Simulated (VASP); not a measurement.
# B7I (Im-3m) in VASP: further runs

B7I is run at these levels: PBE; tasks: single point, relaxation of cell and atoms.

All numbers are computed with VASP 6.6.1; they aren't measurements. Logs are shortened: lines on timing, memory, paths and dates and some standing lists are left out, and cuts for length are marked.

## 1. The cell of the first run

Symmetry: Im-3m, No. 229, cubic system. Conventional cell: a = 5.388 Å, b = 5.388 Å, c = 5.388 Å, α = 90.00°, β = 90.00°, γ = 90.00°. Within 3.1 Å of B (site symmetry -3m) lie 12 B at 2.33 to 2.69 Å and 2 I at 2.33 Å. B (site symmetry 4/mmm) has 12 B at 2.33 to 2.69 Å and 2 I at 2.69 Å within 3.1 Å. I (site symmetry m-3m) has 14 B at 2.33 to 2.69 Å within 3.1 Å.

## 2. Single point, PBE

File INCAR:

```
PREC = Accurate
ENCUT = 500
EDIFF = 1E-6
ISMEAR = 1
SIGMA = 0.1
LREAL = False
LASPH = True
NELM = 120
ALGO = Normal
ISIF = 2
LWAVE = False
LCHARG = False
GGA = PE
NBANDS = 24
GGA_COMPAT = False
```

File KPOINTS:

```
Automatic mesh
0
Gamma
  10 10 10
```

File POSCAR:

```
B7I
1.0
   -2.6938638113      2.6938638113      2.6938638113
    2.6938638113     -2.6938638113      2.6938638113
    2.6938638113      2.6938638113     -2.6938638113
B I
7 1
Direct
    0.5000000000      0.5000000000      0.5000000000
    0.0000000000      0.0000000000      0.5000000000
    0.0000000000      0.5000000000      0.0000000000
    0.5000000000      0.0000000000      0.0000000000
    0.0000000000      0.5000000000      0.5000000000
    0.5000000000      0.0000000000      0.5000000000
    0.5000000000      0.5000000000      0.0000000000
    0.0000000000      0.0000000000      0.0000000000
```

Potentials or basis: VASP PAW PBE potentials, release 64 (B, I).

Command:

```
$ cat potpaw_PBE.64/B/POTCAR potpaw_PBE.64/I/POTCAR > POTCAR
$ mpirun -np 1 vasp_std > vasp.out
```

OUTCAR:

```text
PREC = Accurate
   ENCUT = 500
   EDIFF = 1E-6
   ISMEAR = 1
   LREAL = False
   LASPH = True
   NELM = 120
   ISIF = 2
   GGA = PE

 ion  position               nearest neighbor table
   1  0.500  0.500  0.500-   8 2.33   8 2.33
   2  0.000  0.000  0.500-   8 2.33   8 2.33
   3  0.000  0.500  0.000-   8 2.33   8 2.33
   4  0.500  0.000  0.000-   8 2.33   8 2.33
   5  0.000  0.500  0.500-   8 2.69   8 2.69
   6  0.500  0.000  0.500-   8 2.69   8 2.69
   7  0.500  0.500  0.000-   8 2.69   8 2.69
   8  0.000  0.000  0.000-   1 2.33   2 2.33   3 2.33   4 2.33   2 2.33   3 2.33   4 2.33   1 2.33
                             6 2.69   5 2.69   7 2.69   6 2.69   7 2.69   5 2.69

  LATTYP: Found a body centered cubic cell.
 ALAT       =     5.3877276226

  Lattice vectors:

 A1 = (  -2.6938638113,   2.6938638113,   2.6938638113)
 A2 = (   2.6938638113,  -2.6938638113,   2.6938638113)
 A3 = (   2.6938638113,   2.6938638113,  -2.6938638113)

Analysis of symmetry for initial positions (statically):
=====================================================================
 Subroutine PRICEL returns:
 Original cell was already a primitive cell.

 Routine SETGRP: Setting up the symmetry group for a
 body centered cubic supercell.

 Subroutine GETGRP returns: Found 48 space group operations
 (whereof 48 operations were pure point group operations)
 out of a pool of 48 trial point group operations.

The static configuration has the point symmetry O_h .

Analysis of symmetry for dynamics (positions and initial velocities):
=====================================================================
 Subroutine PRICEL returns:
 Original cell was already a primitive cell.

 Routine SETGRP: Setting up the symmetry group for a
 body centered cubic supercell.

 Subroutine GETGRP returns: Found 48 space group operations
 (whereof 48 operations were pure point group operations)
 out of a pool of 48 trial point group operations.

The dynamic configuration has the point symmetry O_h .

 Subroutine INISYM returns: Found 48 space group operations
 (whereof 48 operations are pure point group operations),
 and found     1 'primitive' translations

----------------------------------------------------------------------------------------

                                     Primitive cell

  volume of cell :      78.1964

  direct lattice vectors                    reciprocal lattice vectors
    -2.693863811  2.693863811  2.693863811     0.000000000  0.185607007  0.185607007
     2.693863811 -2.693863811  2.693863811     0.185607007  0.000000000  0.185607007
     2.693863811  2.693863811 -2.693863811     0.185607007  0.185607007  0.000000000

  length of vectors
     4.665908990  4.665908990  4.665908990     0.262487947  0.262487947  0.262487947

  position of ions in fractional coordinates (direct lattice)
     0.500000000  0.500000000  0.500000000
     0.000000000  0.000000000  0.500000000
     0.000000000  0.500000000  0.000000000
     0.500000000  0.000000000  0.000000000
     0.000000000  0.500000000  0.500000000
     0.500000000  0.000000000  0.500000000
     0.500000000  0.500000000  0.000000000
     0.000000000  0.000000000  0.000000000

  ion indices of the primitive-cell ions
   primitive index   ion index
                 1           1
                 2           2
                 3           3
                 4           4
                 5           5
                 6           6
                 7           7
                 8           8

----------------------------------------------------------------------------------------

 KPOINTS: Automatic mesh

Automatic generation of k-mesh.
 Grid dimensions read from file:
 generate k-points for:   10   10   10

 Generating k-lattice:

  Cartesian coordinates                     Fractional coordinates (reciprocal lattice)
     0.000000000  0.018560701  0.018560701     0.100000000  0.000000000  0.000000000
     0.018560701  0.000000000  0.018560701     0.000000000  0.100000000  0.000000000
     0.018560701  0.018560701  0.000000000     0.000000000  0.000000000  0.100000000

  Length of vectors
     0.026248795  0.026248795  0.026248795

  Shift w.r.t. Gamma in fractional coordinates (k-lattice)
     0.000000000  0.000000000  0.000000000

 Subroutine IBZKPT returns following result:
 ===========================================

 Found     47 irreducible k-points:

 Following reciprocal coordinates:
            Coordinates               Weight
  0.000000  0.000000  0.000000      1.000000
  0.100000  0.000000  0.000000     12.000000
  0.200000  0.000000  0.000000     12.000000
  0.300000  0.000000  0.000000     12.000000
  0.400000  0.000000  0.000000     12.000000
  0.500000  0.000000  0.000000      6.000000
[... 16 lines left out ...]
  0.300000  0.300000  0.100000      8.000000
 -0.300000  0.300000  0.100000     24.000000
 [... further k-points ...]
   k-points           NKPTS =     47   k-points in BZ     NKDIM =     47   number of bands    NBANDS=     24
   number of dos      NEDOS =    301   number of ions     NIONS =      8
   total plane-waves  NPLWV =  46656
   dimension x,y,z NGX =    36 NGY =   36 NGZ =   36
   dimension x,y,z NGXF=    72 NGYF=   72 NGZF=   72
   ions per type =               7   1
   NGX,Y,Z   is equivalent  to a cutoff of  12.83, 12.83, 12.83 a.u.
   NGXF,Y,Z  is equivalent  to a cutoff of  25.65, 25.65, 25.65 a.u.
 SYSTEM =  unknown system
   PREC   = accura    normal or accurate (medium, high low for compatibility)
   ISTART =      0    job   : 0-new  1-cont  2-samecut
   ICHARG =      2    charge: 1-file 2-atom 10-const
   ISPIN  =      1    spin polarized calculation?
   LNONCOLLINEAR =      F non collinear calculations
   LSORBIT =      F    spin-orbit coupling
   LASPH  =      T    aspherical Exc in radial PAW
   ENCUT  =  500.0 eV  36.75 Ry    6.06 a.u.   8.51  8.51  8.51*2*pi/ulx,y,z
   NELM   =    120;   NELMIN=  2; NELMDL= -5     # of ELM steps
   EDIFF  = 0.1E-05   stopping-criterion for ELM
   LREAL  =      F    real-space projection
   EDIFFG = 0.1E-04   stopping-criterion for IOM
   NSW    =      0    number of steps for IOM
   IBRION =     -1    ionic relax: 0-MD 1-quasi-New 2-CG
   NFREE  =      0    steps in history (QN), initial steepest desc. (CG)
   ISIF   =      2    stress and relaxation
   ISYM   =      2    0-nonsym 1-usesym 2-fastsym
   POTIM  = 0.5000    time-step for ionic-motion
   TEBEG  =    0.0;   TEEND  =   0.0 temperature during run
   PSTRESS=    0.0 pullay stress
   NELECT =      28.0000    total number of electrons
   NUPDOWN=      -1.0000    fix difference up-down
   EMIN   =  10.00;   EMAX   =-10.00  energy-range for DOS
   EFERMI =   0.00;   METHOD = LEGACY
   ISMEAR =     1;   SIGMA  =   0.10  broadening in eV -4-tet -1-fermi 0-gaus
   EFERMI_NEDOS =   21; number of points for ismear=-14 and -15
   IALGO  =     38    algorithm
   IMIX   =      4    mixing-type and parameters
     AMIX     =   0.40;   BMIX     =  1.00
     AMIX_MAG =   1.60;   BMIX_MAG =  1.00
  volume/ion in A,a.u.               =       9.77        65.96
  Fermi-wavevector in a.u.,A,eV,Ry     =   1.162515  2.196835 18.387471  1.351441
  Thomas-Fermi vector in A             =   2.299075
   LORBIT       =      0    0 simple, 1 ext, 2 COOP (PROOUT), +10 PAW based schemes
   GGA     = PE    functional components
   LHFCALC =     F    Hartree Fock is set to
   AEXX    =    0.0000 exact exchange contribution
   IVDW    =     0    specifies the selected vdW correction
   LEPSILON=     F    determine dielectric tensor
   LRPA    =     F    only Hartree local field effects (RPA)
 non-spin polarized calculation
 Methfessel and Paxton  Order N= 1 SIGMA  =   0.10
  energy-cutoff  :      500.00
  volume of cell :       78.20
 maximum number of plane-waves:      2001
 NGX is ok and might be reduce to    36

 number of electron      27.9999999 magnetization

 Free energy of the ion-electron system (eV)
  ---------------------------------------------------
  ext. energy  EPLUGINS =         0.00000000
  ---------------------------------------------------
  free energy    TOTEN  =       -27.46993796 eV

  energy without entropy =      -27.46840667  energy(sigma->0) =      -27.46942753

 E-fermi :   8.2126     XC(G=0): -11.6810

 val. band max:        8.2120880676   @ k =   0.3000   0.3000   0.0000
 cond. band min:       8.2161241555   @ k =  -0.3000   0.3000   0.1000
 fundamental gap:      0.0040360878
 Fermi energy:         8.2125940509

 k-point     1 :       0.0000    0.0000    0.0000
  band No.  band energies     occupation
      1      -9.6376      2.00000
      2      -1.0864      2.00000
      3      -0.7914      2.00000
      4      -0.7914      2.00000
      5      -0.7914      2.00000
      6       2.4307      2.00000
[... 16 lines left out ...]
     23      14.2194      0.00000
     24      15.6180      0.00000

 k-point     2 :       0.1000    0.0000    0.0000
  band No.  band energies     occupation
      1      -9.5880      2.00000
      2      -1.9723      2.00000
      3      -0.9038      2.00000
      4      -0.8062      2.00000
      5       0.0290      2.00000
      6       1.6770      2.00000
[... 16 lines left out ...]
     23      14.2288      0.00000
     24      15.8384      0.00000

 k-point     3 :       0.2000    0.0000    0.0000
  band No.  band energies     occupation
      1      -9.4494      2.00000
      2      -2.9139      2.00000
      3      -1.1547      2.00000
      4      -0.8557      2.00000
      5       0.1247      2.00000
      6       1.3453      2.00000
[... 16 lines left out ...]
     23      14.3591      0.00000
     24      15.5425      0.00000

 k-point     4 :       0.3000    0.0000    0.0000
  band No.  band energies     occupation
      1      -9.2568      2.00000
      2      -3.7115      2.00000
      3      -1.4083      2.00000
      4      -0.9339      2.00000
      5      -0.4069      2.00000
      6       0.9277      2.00000
[... 16 lines left out ...]
     23      14.6121      0.00000
     24      15.1078      0.00000

 k-point     5 :       0.4000    0.0000    0.0000
  band No.  band energies     occupation
      1      -9.0778      2.00000
      2      -4.2676      2.00000
      3      -1.5834      2.00000
      4      -1.0064      2.00000
      5      -0.7786      2.00000
      6       0.6753      2.00000
[... 16 lines left out ...]
     23      14.2941      0.00000
     24      14.7038      0.00000

 k-point     6 :       0.5000    0.0000    0.0000
  band No.  band energies     occupation
      1      -9.0021      2.00000
      2      -4.4715      2.00000
      3      -1.6450      2.00000
      4      -1.0354      2.00000
      5      -0.9049      2.00000
      6       0.5910      2.00000
[... 16 lines left out ...]
     23      14.1984      0.00000
     24      14.6696      0.00000
[... 379 lines left out ...]
 k-point    21 :       0.3000    0.2000    0.1000
  band No.  band energies     occupation
      1      -8.9507      2.00000
      2      -4.0622      2.00000
      3      -3.1209      2.00000
      4      -2.2234      2.00000
      5       1.2581      2.00000
      6       2.1903      2.00000
[... 16 lines left out ...]
     23      13.3401      0.00000
     24      14.0209      0.00000

 k-point    22 :      -0.2000    0.2000    0.1000
  band No.  band energies     occupation
      1      -9.4044      2.00000
      2      -2.9870      2.00000
      3      -1.3288      2.00000
      4      -1.2449      2.00000
      5       0.6410      2.00000
      6       1.1256      2.00000
[... 16 lines left out ...]
     23      14.1052      0.00000
     24      14.4542      0.00000

 k-point    23 :       0.3000    0.3000    0.1000
  band No.  band energies     occupation
      1      -8.9178      2.00000
      2      -3.7053      2.00000
      3      -3.7053      2.00000
      4      -2.3374      2.00000
      5       1.4605      2.00000
      6       2.9797      2.00000
[... 16 lines left out ...]
     23      13.2400      0.00000
     24      13.2400      0.00000

 k-point    24 :      -0.3000    0.3000    0.1000
  band No.  band energies     occupation
      1      -9.2174      2.00000
      2      -3.6865      2.00000
      3      -1.6105      2.00000
      4      -1.4685      2.00000
      5       0.2317      2.00000
      6       1.2788      2.00000
[... 16 lines left out ...]
     23      13.7616      0.00000
     24      13.9963      0.00000

 [... further k-points ...]

------------------------ aborting loop because EDIFF is reached ----------------------------------------

  FORCE on cell =-STRESS in cart. coord.  units (eV):
  Direction    XX          YY          ZZ          XY          YZ          ZX
  --------------------------------------------------------------------------------------
  -------------------------------------------------------------------------------------
  Total       -0.0600699     -0.0600699     -0.0600699     -0.0000000     -0.0000000      0.0000000
  in kB       -1.2307796     -1.2307796     -1.2307796     -0.0000000     -0.0000000      0.0000000
  external PRESSURE =      -1.2307796 kB  Pullay stress =       0.0000000 kB

 VOLUME and BASIS-vectors are now :
 -----------------------------------------------------------------------------
  energy-cutoff  :      500.00
  volume of cell :       78.20
      direct lattice vectors                 reciprocal lattice vectors
    -2.693863811  2.693863811  2.693863811     0.000000000  0.185607007  0.185607007
     2.693863811 -2.693863811  2.693863811     0.185607007  0.000000000  0.185607007
     2.693863811  2.693863811 -2.693863811     0.185607007  0.185607007  0.000000000

 POSITION                                       TOTAL-FORCE (eV/Angst)
 -----------------------------------------------------------------------------------
      1.34693      1.34693      1.34693        -0.000000     -0.000000     -0.000000
      1.34693      1.34693     -1.34693         0.000000     -0.000000      0.000000
      1.34693     -1.34693      1.34693        -0.000000     -0.000000     -0.000000
     -1.34693      1.34693      1.34693        -0.000000      0.000000      0.000000
      2.69386      0.00000      0.00000         0.000000     -0.000000     -0.000000
      0.00000      2.69386      0.00000         0.000000      0.000000      0.000000
      0.00000      0.00000      2.69386        -0.000000      0.000000     -0.000000
      0.00000      0.00000      0.00000         0.000000     -0.000000      0.000000
 -----------------------------------------------------------------------------------
    total drift:                                0.000000     -0.000000     -0.000000

  FREE ENERGIE OF THE ION-ELECTRON SYSTEM (eV)
  ---------------------------------------------------
  free  energy   TOTEN  =       -27.4699379599 eV

  energy  without entropy=      -27.4684066728  energy(sigma->0) =      -27.46942753
```

Wall time 2.6 min (1 thread of Intel Xeon 8481C, shared host); peak memory 0.24 GiB.

Results:

```yaml
Free_energy: -27.4699 eV
Pressure: -0.1 GPa
Band_gap_on_the_k_mesh: zero (bands 14 and 15 overlap by 3.05 eV)
```

Caveat: spin-orbit coupling is left out, which moves the levels of the heavy elements.

(Continued in part 2 of 2.)

The gap in the log of VASP goes by the Fermi energy; the results here count the filled bands.